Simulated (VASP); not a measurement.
# BeH2 (P4_1) in VASP: density of states with PBE

Aim: the density of states of BeH2 with PBE.

Everything below comes from runs of VASP 6.6.1. Logs are shortened: lines on timing, memory, paths and dates and some standing lists are left out, and cuts for length are marked.

## Step 1: The cell of the first run

It takes space group P4_1 (No. 76, tetragonal). The conventional cell has a = 5.172 Å, b = 5.172 Å, c = 4.054 Å, α = 90.00°, β = 90.00°, γ = 90.00°. Within 1.9 Å of Be (site symmetry 1) lie 4 H at 1.42 to 1.43 Å. Within 1.9 Å of H (site symmetry 1) lie 2 Be at 1.43 Å. H (site symmetry 1) has 2 Be at 1.42 Å within 1.9 Å.

## Step 2: Density of states, PBE

POSCAR reads:

```
BeH2
1.0
    5.1716197956      0.0000000000      0.0000000000
    0.0000000000      5.1716197956      0.0000000000
    0.0000000000      0.0000000000      4.0538779861
Be H
4 8
Direct
    0.3556842769      0.0019518205      0.7889907077
    0.6443157231      0.9980481795      0.2889907077
    0.9980481795      0.3556842769      0.0389907077
    0.0019518205      0.6443157231      0.5389907077
    0.5171034161      0.1280819688      0.5531929211
    0.4828965839      0.8719180312      0.0531929211
    0.2039422961      0.2149735771      0.8939757213
    0.2149735771      0.7960577039      0.6439757213
    0.7850264229      0.2039422961      0.1439757213
    0.7960577039      0.7850264229      0.3939757213
    0.8719180312      0.5171034161      0.8031929211
    0.1280819688      0.4828965839      0.3031929211
```

INCAR.step1 reads:

```
ALGO = Normal ; EDIFF = 1E-7
ENCUT = 520 ; GGA = PE
ISIF = 2 ; ISMEAR = 0
LASPH = T ; LCHARG = T
LREAL = F ; LWAVE = F
NBANDS = 20 ; NELM = 100
PREC = Accurate ; SIGMA = 0.02
```

KPOINTS.step1 reads:

```
k-points
0
Gamma
  6 6 6
```

INCAR.step2 reads:

```
ALGO = Normal ; EDIFF = 1E-7
ENCUT = 520 ; GGA = PE
ICHARG = 11 ; ISIF = 2
ISMEAR = -5 ; LASPH = T
LCHARG = F ; LORBIT = 11
LREAL = F ; LWAVE = F
NBANDS = 20 ; NEDOS = 2001
NELM = 100 ; PREC = Accurate
SIGMA = 0.02
```

KPOINTS.step2 reads:

```
k-points
0
Gamma
  9 9 9
```

Potentials or basis: VASP PAW PBE potentials, release 64 (Be, H).

Started as:

```bash
$ cat potpaw_PBE.64/Be/POTCAR potpaw_PBE.64/H/POTCAR > POTCAR
$ cp INCAR.step1 INCAR
$ cp KPOINTS.step1 KPOINTS
$ mpirun -np 1 vasp_std > vasp.out
$ cp INCAR.step2 INCAR
$ cp KPOINTS.step2 KPOINTS
$ mpirun -np 1 vasp_std > vasp.out
```

OUTCAR:

```text
EDIFF = 1E-7
   ENCUT = 520
   GGA = PE
   ICHARG = 11
   ISIF = 2
   ISMEAR = -5
   LASPH = T
   LORBIT = 11
   LREAL = F
   NELM = 100
   PREC = Accurate

 ion  position               nearest neighbor table
   1  0.356  0.002  0.789-   8 1.42   7 1.42   6 1.43   5 1.43
   2  0.644  0.998  0.289-   9 1.42  10 1.42   5 1.43   6 1.43
   3  0.998  0.356  0.039-   7 1.42   9 1.42  12 1.43  11 1.43
   4  0.002  0.644  0.539-  10 1.42   8 1.42  11 1.43  12 1.43
   5  0.517  0.128  0.553-   2 1.43   1 1.43
   6  0.483  0.872  0.053-   1 1.43   2 1.43
   7  0.204  0.215  0.894-   3 1.42   1 1.42
   8  0.215  0.796  0.644-   1 1.42   4 1.42
   9  0.785  0.204  0.144-   2 1.42   3 1.42
  10  0.796  0.785  0.394-   4 1.42   2 1.42
  11  0.872  0.517  0.803-   4 1.43   3 1.43
  12  0.128  0.483  0.303-   3 1.43   4 1.43

  LATTYP: Found a simple tetragonal cell.
 ALAT       =     5.1716197956
 C/A-ratio  =     0.7838700729

  Lattice vectors:

 A1 = (   5.1716197956,   0.0000000000,   0.0000000000)
 A2 = (   0.0000000000,   5.1716197956,   0.0000000000)
 A3 = (   0.0000000000,   0.0000000000,   4.0538779861)

Analysis of symmetry for initial positions (statically):
=====================================================================
 Subroutine PRICEL returns:
 Original cell was already a primitive cell.

 Routine SETGRP: Setting up the symmetry group for a
 simple tetragonal supercell.

 Subroutine GETGRP returns: Found  4 space group operations
 (whereof  1 operations were pure point group operations)
 out of a pool of 16 trial point group operations.

The static configuration has the point symmetry C_1 .
 The point group associated with its full space group is C_1 .

Analysis of symmetry for dynamics (positions and initial velocities):
=====================================================================
 Subroutine PRICEL returns:
 Original cell was already a primitive cell.

 Routine SETGRP: Setting up the symmetry group for a
 simple tetragonal supercell.

 Subroutine GETGRP returns: Found  4 space group operations
 (whereof  1 operations were pure point group operations)
 out of a pool of 16 trial point group operations.

The dynamic configuration has the point symmetry C_1 .
 The point group associated with its full space group is C_1 .

 Subroutine INISYM returns: Found  4 space group operations
 (whereof  1 operations are pure point group operations),
 and found     1 'primitive' translations

----------------------------------------------------------------------------------------

                                     Primitive cell

  volume of cell :     108.4236

  direct lattice vectors                    reciprocal lattice vectors
     5.171619796  0.000000000  0.000000000     0.193363016  0.000000000  0.000000000
     0.000000000  5.171619796  0.000000000     0.000000000  0.193363016  0.000000000
     0.000000000  0.000000000  4.053877986     0.000000000  0.000000000  0.246677380

  length of vectors
     5.171619796  5.171619796  4.053877986     0.193363016  0.193363016  0.246677380

  position of ions in fractional coordinates (direct lattice)
     0.355684277  0.001951820  0.788990708
     0.644315723  0.998048180  0.288990708
     0.998048180  0.355684277  0.038990708
     0.001951820  0.644315723  0.538990708
     0.517103416  0.128081969  0.553192921
     0.482896584  0.871918031  0.053192921
     0.203942296  0.214973577  0.893975721
     0.214973577  0.796057704  0.643975721
     0.785026423  0.203942296  0.143975721
     0.796057704  0.785026423  0.393975721
     0.871918031  0.517103416  0.803192921
     0.128081969  0.482896584  0.303192921

  ion indices of the primitive-cell ions
   primitive index   ion index
                 1           1
                 2           2
                 3           3
                 4           4
                 5           5
                 6           6
                 7           7
                 8           8
                 9           9
                10          10
                11          11
                12          12

----------------------------------------------------------------------------------------

 KPOINTS: k-points

Automatic generation of k-mesh.
 Grid dimensions read from file:
 generate k-points for:    9    9    9

 Generating k-lattice:

  Cartesian coordinates                     Fractional coordinates (reciprocal lattice)
     0.021484780  0.000000000  0.000000000     0.111111111  0.000000000  0.000000000
     0.000000000  0.021484780  0.000000000     0.000000000  0.111111111  0.000000000
     0.000000000  0.000000000  0.027408598     0.000000000  0.000000000  0.111111111

  Length of vectors
     0.021484780  0.021484780  0.027408598

  Shift w.r.t. Gamma in fractional coordinates (k-lattice)
     0.000000000  0.000000000  0.000000000

 TETIRR: Found   2048 inequivalent tetrahedra from     4374

 Subroutine IBZKPT returns following result:
 ===========================================

 Found    105 irreducible k-points:

 Following reciprocal coordinates:
            Coordinates               Weight
  0.000000  0.000000  0.000000      1.000000
  0.111111  0.000000  0.000000      4.000000
  0.222222  0.000000  0.000000      4.000000
  0.333333  0.000000  0.000000      4.000000
  0.444444  0.000000  0.000000      4.000000
  0.111111  0.111111  0.000000      4.000000
[... 16 lines left out ...]
  0.111111  0.000000  0.111111      8.000000
  0.222222  0.000000  0.111111      8.000000
 [... further k-points ...]
   k-points           NKPTS =    105   k-points in BZ     NKDIM =    105   number of bands    NBANDS=     20
   number of dos      NEDOS =   2001   number of ions     NIONS =     12
   total plane-waves  NPLWV =  48000
   dimension x,y,z NGX =    40 NGY =   40 NGZ =   30
   dimension x,y,z NGXF=    80 NGYF=   80 NGZF=   60
   ions per type =               4   8
   NGX,Y,Z   is equivalent  to a cutoff of  12.86, 12.86, 12.30 a.u.
   NGXF,Y,Z  is equivalent  to a cutoff of  25.72, 25.72, 24.61 a.u.
 SYSTEM =  unknown system
   PREC   = accura    normal or accurate (medium, high low for compatibility)
   ISTART =      0    job   : 0-new  1-cont  2-samecut
   ICHARG =     11    charge: 1-file 2-atom 10-const
   ISPIN  =      1    spin polarized calculation?
   LNONCOLLINEAR =      F non collinear calculations
   LSORBIT =      F    spin-orbit coupling
   LASPH  =      T    aspherical Exc in radial PAW
   ENCUT  =  520.0 eV  38.22 Ry    6.18 a.u.   9.62  9.62  7.54*2*pi/ulx,y,z
   NELM   =    100;   NELMIN=  2; NELMDL=  0     # of ELM steps
   EDIFF  = 0.1E-06   stopping-criterion for ELM
   LREAL  =      F    real-space projection
   EDIFFG = 0.1E-05   stopping-criterion for IOM
   NSW    =      0    number of steps for IOM
   IBRION =     -1    ionic relax: 0-MD 1-quasi-New 2-CG
   NFREE  =      0    steps in history (QN), initial steepest desc. (CG)
   ISIF   =      2    stress and relaxation
   ISYM   =      2    0-nonsym 1-usesym 2-fastsym
   POTIM  = 0.5000    time-step for ionic-motion
   TEBEG  =    0.0;   TEEND  =   0.0 temperature during run
   PSTRESS=    0.0 pullay stress
   NELECT =      16.0000    total number of electrons
   NUPDOWN=      -1.0000    fix difference up-down
   EMIN   =  10.00;   EMAX   =-10.00  energy-range for DOS
   EFERMI =   0.00;   METHOD = LEGACY
   ISMEAR =    -5;   SIGMA  =   0.02  broadening in eV -4-tet -1-fermi 0-gaus
   EFERMI_NEDOS =   21; number of points for ismear=-14 and -15
   IALGO  =     38    algorithm
   IMIX   =      4    mixing-type and parameters
     AMIX     =   0.40;   BMIX     =  1.00
     AMIX_MAG =   1.60;   BMIX_MAG =  1.00
  volume/ion in A,a.u.               =       9.04        60.97
  Fermi-wavevector in a.u.,A,eV,Ry     =   0.865114  1.634829 10.182912  0.748423
  Thomas-Fermi vector in A             =   1.983310
   LORBIT       =     11    0 simple, 1 ext, 2 COOP (PROOUT), +10 PAW based schemes
   GGA     = PE    functional components
   LHFCALC =     F    Hartree Fock is set to
   AEXX    =    0.0000 exact exchange contribution
   IVDW    =     0    specifies the selected vdW correction
   LEPSILON=     F    determine dielectric tensor
   LRPA    =     F    only Hartree local field effects (RPA)
 non-spin polarized calculation
 Fermi weights with tetrahedron method with Bloechl corrections
  energy-cutoff  :      520.00
  volume of cell :      108.42
 maximum number of plane-waves:      2947

 number of electron      16.0000000 magnetization

 Free energy of the ion-electron system (eV)
  ---------------------------------------------------
  ext. energy  EPLUGINS =         0.00000000
  ---------------------------------------------------
  free energy    TOTEN  =       -42.44272723 eV

  energy without entropy =      -42.44272723  energy(sigma->0) =      -42.44272723

 E-fermi :  -2.8526     XC(G=0):  -7.4278

 val. band max:       -2.8613159994   @ k =   0.4444   0.4444   0.0000
 cond. band min:       3.1203719897   @ k =   0.4444   0.0000   0.4444
 fundamental gap:      5.9816879891
 Fermi energy:        -2.8525718862

 k-point     1 :       0.0000    0.0000    0.0000
  band No.  band energies     occupation
      1      -8.8516      2.00000
      2      -5.9946      2.00000
      3      -5.3384      2.00000
      4      -5.3384      2.00000
      5      -3.6369      2.00000
      6      -3.6369      2.00000
[... 12 lines left out ...]
     19       9.0787      0.00000
     20       9.1290      0.00000

 k-point     2 :       0.1111    0.0000    0.0000
  band No.  band energies     occupation
      1      -8.8047      2.00000
      2      -6.2784      2.00000
      3      -5.2996      2.00000
      4      -5.0981      2.00000
      5      -3.6926      2.00000
      6      -3.6414      2.00000
[... 12 lines left out ...]
     19       8.7820      0.00000
     20       9.3399      0.00000
[... 465 lines left out ...]
      3      -5.2994      2.00000
      4      -5.0736      2.00000
      5      -4.0876      2.00000
      6      -3.4903      2.00000
[... 12 lines left out ...]
     19       8.4372      0.00000
     20       8.6355      0.00000

 k-point    24 :       0.2222    0.0000    0.1111
  band No.  band energies     occupation
      1      -8.5842      2.00000
      2      -6.6906      2.00000
      3      -5.1841      2.00000
      4      -4.7390      2.00000
      5      -4.0988      2.00000
      6      -3.6342      2.00000
[... 12 lines left out ...]
     19       8.5687      0.00000
     20       8.8555      0.00000

 [... further k-points ...]

------------------------ aborting loop because EDIFF is reached ----------------------------------------

  FORCE on cell =-STRESS in cart. coord.  units (eV):
  Direction    XX          YY          ZZ          XY          YZ          ZX
  --------------------------------------------------------------------------------------
  -------------------------------------------------------------------------------------
  Total       -0.0075684     -0.0075684     -0.0647778     -0.0000000      0.0000000      0.0000000
  in kB       -0.1118382     -0.1118382     -0.9572229     -0.0000000      0.0000000      0.0000000
  external PRESSURE =      -0.3936331 kB  Pullay stress =       0.0000000 kB

 VOLUME and BASIS-vectors are now :
 -----------------------------------------------------------------------------
  energy-cutoff  :      520.00
  volume of cell :      108.42
      direct lattice vectors                 reciprocal lattice vectors
     5.171619796  0.000000000  0.000000000     0.193363016  0.000000000  0.000000000
     0.000000000  5.171619796  0.000000000     0.000000000  0.193363016  0.000000000
     0.000000000  0.000000000  4.053877986     0.000000000  0.000000000  0.246677380

 POSITION                                       TOTAL-FORCE (eV/Angst)
 -----------------------------------------------------------------------------------
      1.83946      0.01009      3.19847        -0.002632      0.000797      0.005737
      3.33216      5.16153      1.17153         0.002632     -0.000797      0.005737
      5.16153      1.83946      0.15806        -0.000797     -0.002632      0.005737
      0.01009      3.33216      2.18500         0.000797      0.002632      0.005737
      2.67426      0.66239      2.24258         0.004228      0.002443     -0.002155
      2.49736      4.50923      0.21564        -0.004228     -0.002443     -0.002155
      1.05471      1.11176      3.62407         0.010626     -0.004538     -0.003582
      1.11176      4.11691      2.61060        -0.004538     -0.010626     -0.003582
      4.05986      1.05471      0.58366         0.004538      0.010626     -0.003582
      4.11691      4.05986      1.59713        -0.010626      0.004538     -0.003582
      4.50923      2.67426      3.25605        -0.002443      0.004228     -0.002155
      0.66239      2.49736      1.22911         0.002443     -0.004228     -0.002155
 -----------------------------------------------------------------------------------
    total drift:                                0.000000     -0.000000      0.000146

  FREE ENERGIE OF THE ION-ELECTRON SYSTEM (eV)
  ---------------------------------------------------
  free  energy   TOTEN  =       -42.4427272282 eV

  energy  without entropy=      -42.4427272282  energy(sigma->0) =      -42.44272723

 total charge

# of ion       s       p       d       tot
------------------------------------------
    1        0.414   0.709   0.000   1.122
    2        0.414   0.709   0.000   1.122
    3        0.414   0.709   0.000   1.122
    4        0.414   0.709   0.000   1.122
    5        0.617   0.007   0.000   0.623
    6        0.617   0.007   0.000   0.623
    7        0.628   0.004   0.000   0.632
    8        0.628   0.004   0.000   0.632
    9        0.628   0.004   0.000   0.632
   10        0.628   0.004   0.000   0.632
   11        0.617   0.007   0.000   0.623
   12        0.617   0.007   0.000   0.623
--------------------------------------------------
tot          6.632   2.878   0.000   9.510
```

Wall time 6.1 min (1 thread of AMD EPYC 7R13, shared host); peak memory 0.29 GiB.

Results:

```
Valence electrons inside the program's atomic spheres : Be 1.12; H 0.62, 0.63
```

Levels at points of the mesh, in eV from the valence-band top:
```csv
k point,band 6,band 7,band 8,band 9,band 10,band 11
"(0.00, 0.00, 0.00)",-0.78,-0.50,-0.38,6.74,6.74,7.45
```
